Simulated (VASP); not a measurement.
# TaSi3 (Pm-3n) in VASP: a series of runs

TaSi3 is run at these levels: PBE; tasks: relaxation of cell and atoms.

Everything below comes from runs of VASP 6.6.1. Logs are shortened: lines on timing, memory, paths and dates and some standing lists are left out, and cuts for length are marked.

## Step 1: The cell of the first run

The structure is cubic, space group Pm-3n (No. 223). Conventional cell: a = 5.151 Å, b = 5.151 Å, c = 5.151 Å, α = 90.00°, β = 90.00°, γ = 90.00°. Ta (site symmetry m-3) has 12 Si at 2.88 Å within 3.8 Å. Si (site symmetry -4m2) has 10 Si at 2.58 to 3.15 Å and 4 Ta at 2.88 Å within 3.4 Å.

## Step 2: Relaxation of cell and atoms, PBE

INCAR reads:

```
SYSTEM = TaSi3
ALGO = Normal
EDIFF = 1E-7
EDIFFG = -0.04
ENCUT = 500
GGA = PE
GGA_COMPAT = .FALSE.
IBRION = 2
ISIF = 3
ISMEAR = 0
LASPH = .TRUE.
LCHARG = .FALSE.
LREAL = .FALSE.
LWAVE = .FALSE.
NELM = 120
NELMIN = 4
NSW = 90
PREC = Accurate
SIGMA = 0.1
```

KPOINTS reads:

```
k-points
0
G
  4 4 4
  0 0 0
```

POSCAR reads:

```
TaSi3
1.0
    5.1510370100      0.0000000000      0.0000000000
    0.0000000000      5.1510370100      0.0000000000
    0.0000000000      0.0000000000      5.1510370100
Ta Si
2 6
Direct
    0.5000000000      0.5000000000      0.5000000000
    0.0000000000      0.0000000000      0.0000000000
    0.5000000000      0.2500000000      0.0000000000
    0.5000000000      0.7500000000      0.0000000000
    0.2500000000      0.0000000000      0.5000000000
    0.7500000000      0.0000000000      0.5000000000
    0.0000000000      0.5000000000      0.2500000000
    0.0000000000      0.5000000000      0.7500000000
```

Potentials or basis: VASP PAW PBE potentials, release 64 (Ta_pv, Si).

The run is started by

```console
cat potpaw_PBE.64/Ta_pv/POTCAR potpaw_PBE.64/Si/POTCAR > POTCAR
mpirun -np 1 vasp_std > vasp.out
```

OUTCAR:

```text
SYSTEM = TaSi3
   EDIFF = 1E-7
   EDIFFG = -0.04
   ENCUT = 500
   GGA = PE
   IBRION = 2
   ISIF = 3
   ISMEAR = 0
   LASPH = .TRUE.
   LREAL = .FALSE.
   NELM = 120
   NELMIN = 4
   NSW = 90
   PREC = Accurate

 ion  position               nearest neighbor table
   1  0.500  0.500  0.500-   3 2.88   4 2.88   5 2.88   6 2.88   7 2.88   8 2.88   3 2.88   4 2.88
                             5 2.88   6 2.88   7 2.88   8 2.88
   2  0.000  0.000  0.000-   3 2.88   4 2.88   5 2.88   6 2.88   7 2.88   8 2.88   5 2.88   6 2.88
                             7 2.88   8 2.88   3 2.88   4 2.88
   3  0.500  0.250  0.000-   4 2.58   4 2.58   1 2.88   1 2.88   2 2.88   2 2.88
   4  0.500  0.750  0.000-   3 2.58   3 2.58   1 2.88   1 2.88   2 2.88   2 2.88
   5  0.250  0.000  0.500-   6 2.58   6 2.58   1 2.88   2 2.88   1 2.88   2 2.88
   6  0.750  0.000  0.500-   5 2.58   5 2.58   1 2.88   2 2.88   1 2.88   2 2.88
   7  0.000  0.500  0.250-   8 2.58   8 2.58   1 2.88   2 2.88   2 2.88   1 2.88
   8  0.000  0.500  0.750-   7 2.58   7 2.58   1 2.88   2 2.88   2 2.88   1 2.88

  LATTYP: Found a simple cubic cell.
 ALAT       =     5.1510370100

  Lattice vectors:

 A1 = (   5.1510370100,   0.0000000000,   0.0000000000)
 A2 = (   0.0000000000,   5.1510370100,   0.0000000000)
 A3 = (   0.0000000000,   0.0000000000,   5.1510370100)

Analysis of symmetry for initial positions (statically):
=====================================================================
 Subroutine PRICEL returns:
 Original cell was already a primitive cell.

 Routine SETGRP: Setting up the symmetry group for a
 simple cubic supercell.

 Subroutine GETGRP returns: Found 48 space group operations
 (whereof 24 operations were pure point group operations)
 out of a pool of 48 trial point group operations.

The static configuration has the point symmetry T_h .
 The point group associated with its full space group is O_h .

Analysis of symmetry for dynamics (positions and initial velocities):
=====================================================================
 Subroutine PRICEL returns:
 Original cell was already a primitive cell.

 Routine SETGRP: Setting up the symmetry group for a
 simple cubic supercell.

 Subroutine GETGRP returns: Found 48 space group operations
 (whereof 24 operations were pure point group operations)
 out of a pool of 48 trial point group operations.

The dynamic configuration has the point symmetry T_h .
 The point group associated with its full space group is O_h .

 Subroutine INISYM returns: Found 48 space group operations
 (whereof 24 operations are pure point group operations),
 and found     1 'primitive' translations

[... 101 lines left out ...]
   PSTRESS=    0.0 pullay stress
   NELECT =      46.0000    total number of electrons
   NUPDOWN=      -1.0000    fix difference up-down
   EMIN   =  10.00;   EMAX   =-10.00  energy-range for DOS
   EFERMI =   0.00;   METHOD = LEGACY
   ISMEAR =     0;   SIGMA  =   0.10  broadening in eV -4-tet -1-fermi 0-gaus
   EFERMI_NEDOS =   21; number of points for ismear=-14 and -15
   IALGO  =     38    algorithm
   IMIX   =      4    mixing-type and parameters
     AMIX     =   0.40;   BMIX     =  1.00
     AMIX_MAG =   1.60;   BMIX_MAG =  1.00
  volume/ion in A,a.u.               =      17.08       115.29
  Fermi-wavevector in a.u.,A,eV,Ry     =   1.138761  2.151947 17.643732  1.296778
  Thomas-Fermi vector in A             =   2.275466
   LORBIT       =      0    0 simple, 1 ext, 2 COOP (PROOUT), +10 PAW based schemes
   GGA     = PE    functional components
   LHFCALC =     F    Hartree Fock is set to
   AEXX    =    0.0000 exact exchange contribution
   IVDW    =     0    specifies the selected vdW correction
   LEPSILON=     F    determine dielectric tensor
   LRPA    =     F    only Hartree local field effects (RPA)
 conjugate gradient relaxation of ions
 non-spin polarized calculation
 Gauss-broadening in eV      SIGMA  =   0.10
  energy-cutoff  :      500.00
  volume of cell :      136.67
 maximum number of plane-waves:      3495
 NGX is ok and might be reduce to    40
   NGX = 19   NGY = 19   NGZ = 19

--------------------------------------- Ionic step        1  -------------------------------------------

 number of electron      46.0000003 magnetization

 Free energy of the ion-electron system (eV)
  ---------------------------------------------------
  ext. energy  EPLUGINS =         0.00000000
  ---------------------------------------------------
  free energy    TOTEN  =       -54.67802481 eV

  energy without entropy =      -54.61258926  energy(sigma->0) =      -54.64530704

------------------------ aborting loop because EDIFF is reached ----------------------------------------

  FORCE on cell =-STRESS in cart. coord.  units (eV):
  Direction    XX          YY          ZZ          XY          YZ          ZX
  --------------------------------------------------------------------------------------
  -------------------------------------------------------------------------------------
  Total      -12.1869645    -12.1869645    -12.1869645     -0.0000000      0.0000000      0.0000000
  in kB     -142.8637734   -142.8637734   -142.8637734     -0.0000000      0.0000000      0.0000000
  external PRESSURE =    -142.8637734 kB  Pullay stress =       0.0000000 kB
[... 29 lines left out ...]
--------------------------------------- Ionic step        2  -------------------------------------------

 number of electron      45.9999996 magnetization

 E-fermi :  10.1759     XC(G=0): -12.1337

 val. band max:       10.1340048751   @ k =   0.2500   0.2500   0.2500
 cond. band min:      10.1813329510   @ k =   0.2500   0.2500   0.0000
 fundamental gap:      0.0473280759
 Fermi energy:        10.1759191836

 k-point     1 :       0.0000    0.0000    0.0000
  band No.  band energies     occupation
      1     -23.7599      2.00000
      2     -23.7599      2.00000
      3     -23.7599      2.00000
      4     -23.7304      2.00000
      5     -23.7304      2.00000
      6     -23.7304      2.00000
[... 340 lines left out ...]
--------------------------------------- Ionic step        3  -------------------------------------------

 number of electron      46.0000002 magnetization

 Free energy of the ion-electron system (eV)
  ---------------------------------------------------
  ext. energy  EPLUGINS =         0.00000000
  ---------------------------------------------------
  free energy    TOTEN  =       -55.50890639 eV

  energy without entropy =      -55.45118717  energy(sigma->0) =      -55.48004678

 E-fermi :   8.9610     XC(G=0): -11.6833

 val. band max:        8.9209463745   @ k =   0.2500   0.2500   0.2500
 cond. band min:       8.9871950777   @ k =   0.2500   0.2500   0.0000
 fundamental gap:      0.0662487032
 Fermi energy:         8.9609687688

 k-point     1 :       0.0000    0.0000    0.0000
  band No.  band energies     occupation
      1     -25.2630      2.00000
      2     -25.2630      2.00000
      3     -25.2630      2.00000
      4     -25.2457      2.00000
      5     -25.2457      2.00000
      6     -25.2457      2.00000
[... 334 lines left out ...]
  FREE ENERGIE OF THE ION-ELECTRON SYSTEM (eV)
  ---------------------------------------------------
  free  energy   TOTEN  =       -55.5089063907 eV

  energy  without entropy=      -55.4511871698  energy(sigma->0) =      -55.48004678

 reached required accuracy - stopping structural energy minimisation
```

Run time: 2.1 min. Hardware: 1 thread of Intel Xeon 6975P-C, shared host; peak memory 0.26 GiB.

What came out:

| Quantity | Value |
| --- | --- |
| Free energy | -55.5089 eV |
| Relaxed volume | 15.04 Å³/atom |
| Relaxed cell | a = 4.936 Å, b = 4.936 Å, c = 4.936 Å, α = 90.00°, β = 90.00°, γ = 90.00° |
| Space group after relaxing (to 0.05 Å) | Pm-3n (No. 223) |
| Energy gained by relaxing | 103.9 meV/atom |
| Ionic steps | 3 |
| Pressure after relaxing | -0.2 GPa |
| Band gap on the k mesh | zero (band 23 reaches 9.38 eV, above the bottom of band 24 at 8.41 eV) |

Step by step:
```tsv
step	energy change (eV)	largest force (eV/Å)	pressure (GPa)	volume (Å³)
1	0.0000	0.0000	-14.29	136.67
2	-0.2450	0.0000	18.00	108.70
3	-0.8309	0.0000	-0.23	120.28
```

Final structure:
```cif
data_structure
_symmetry_space_group_name_H-M 'P 1'
_symmetry_Int_Tables_number 1
_cell_length_a 4.9363
_cell_length_b 4.9363
_cell_length_c 4.9363
_cell_angle_alpha 90.000
_cell_angle_beta 90.000
_cell_angle_gamma 90.000
_cell_volume 120.28
loop_
_atom_site_label
_atom_site_type_symbol
_atom_site_fract_x
_atom_site_fract_y
_atom_site_fract_z
_atom_site_occupancy
Ta1 Ta 0.50000 0.50000 0.50000 1
Ta2 Ta 0.00000 0.00000 0.00000 1
Si1 Si 0.50000 0.25000 0.00000 1
Si2 Si 0.50000 0.75000 0.00000 1
Si3 Si 0.25000 0.00000 0.50000 1
Si4 Si 0.75000 0.00000 0.50000 1
Si5 Si 0.00000 0.50000 0.25000 1
Si6 Si 0.00000 0.50000 0.75000 1
```

Levels at points of the mesh, in eV from the Fermi level:
| k point | band 19 | band 20 | band 21 | band 22 | band 23 | band 24 | band 25 | band 26 | band 27 | band 28 |
| --- | --- | --- | --- | --- | --- | --- | --- | --- | --- | --- |
| (0.00, 0.00, 0.00) | -2.10 | -2.10 | -2.10 | -0.35 | -0.35 | -0.35 | 0.84 | 0.84 | 0.84 | 3.21 |
| (0.50, 0.00, 0.00) | -2.28 | -2.28 | 0.10 | 0.10 | 0.24 | 0.24 | 2.46 | 2.46 | 2.53 | 2.53 |
| (0.50, 0.50, 0.00) | -2.01 | -2.01 | -0.59 | -0.59 | 0.42 | 0.62 | 0.63 | 1.03 | 2.49 | 2.58 |
| (0.50, 0.50, 0.50) | -0.55 | -0.55 | -0.55 | -0.55 | -0.55 | -0.55 | 1.95 | 1.95 | 1.95 | 1.95 |

Caveat: spin-orbit coupling is left out, which moves the levels of the heavy elements.

## Step 3: Relaxation of cell and atoms, PBE

This run uses another cell than the first one, of 15.01 Å³/atom, 0.879 times its volume.

INCAR reads:

```
PREC     = Accurate       # precision mode
ENCUT    = 500            # plane-wave cutoff, eV
EDIFF    = 1E-7           # SCF threshold, eV
ISMEAR   = 0              # smearing method
SIGMA    = 0.1            # smearing width, eV
LREAL    = F              # projectors in reciprocal space
LASPH    = T              # aspherical terms in the spheres
NELM     = 120            # most SCF steps
ALGO     = Normal         # electronic algorithm
ISIF     = 3              # what is computed and relaxed
LWAVE    = F              # write WAVECAR
LCHARG   = F              # write CHGCAR
GGA      = PE             # functional
IBRION   = 2              # ionic algorithm
NSW      = 100            # ionic steps
EDIFFG   = -0.01          # ionic threshold
GGA_COMPAT= F            
NELMIN   = 4
```

KPOINTS reads:

```
Automatic mesh
0
Gamma
  8 8 8
```

POSCAR: that of step 2 with these lines changed.

```diff
@@ -2,5 +2,5 @@
 1.0
-    5.1510370100      0.0000000000      0.0000000000
-    0.0000000000      5.1510370100      0.0000000000
-    0.0000000000      0.0000000000      5.1510370100
+    4.9337314657      0.0000000000      0.0000000000
+    0.0000000000      4.9337314657      0.0000000000
+    0.0000000000      0.0000000000      4.9337314657
 Ta Si
```

Potentials or basis: VASP PAW PBE potentials, release 64 (Ta_pv, Si).

The run is started by

```console
cat potpaw_PBE.64/Ta_pv/POTCAR potpaw_PBE.64/Si/POTCAR > POTCAR
mpirun -np 1 vasp_std > vasp.out
```

It took 82 s on 1 thread of Intel Xeon 6975P-C, shared host; peak memory 0.26 GiB.

Results (log left out):

* Free energy: -55.3295 eV
* Pressure after relaxing: 0.1 GPa
* Band gap on the k mesh: zero (band 23 reaches 9.43 eV, above the bottom of band 24 at 8.43 eV)

Final structure:
```
Ta Si
1.0
     4.93373    0.00000    0.00000
     0.00000    4.93373    0.00000
     0.00000    0.00000    4.93373
Ta Si
2 6
Direct
  0.50000 0.50000 0.50000
  0.00000 0.00000 0.00000
  0.50000 0.25000 0.00000
  0.50000 0.75000 0.00000
  0.25000 0.00000 0.50000
  0.75000 0.00000 0.50000
  0.00000 0.50000 0.25000
  0.00000 0.50000 0.75000
```

Levels at points of the mesh, in eV from the Fermi level:
| k point | band 20 | band 21 | band 22 | band 23 | band 24 | band 25 | band 26 | band 27 | band 28 |
| --- | --- | --- | --- | --- | --- | --- | --- | --- | --- |
| (0.00, 0.00, 0.00) | -2.19 | -2.19 | -0.40 | -0.40 | -0.40 | 0.77 | 0.77 | 0.77 | 3.16 |
| (0.50, 0.00, 0.00) | -2.34 | 0.03 | 0.03 | 0.18 | 0.18 | 2.41 | 2.41 | 2.42 | 2.43 |
| (0.50, 0.50, 0.00) | -2.08 | -0.65 | -0.65 | 0.38 | 0.54 | 0.59 | 0.94 | 2.40 | 2.50 |
| (0.50, 0.50, 0.50) | -0.63 | -0.63 | -0.63 | -0.63 | -0.63 | 1.87 | 1.87 | 1.87 | 1.87 |

Caveat: the relaxation stopped at its first step, so nothing moved; spin-orbit coupling is left out, which moves the levels of the heavy elements.
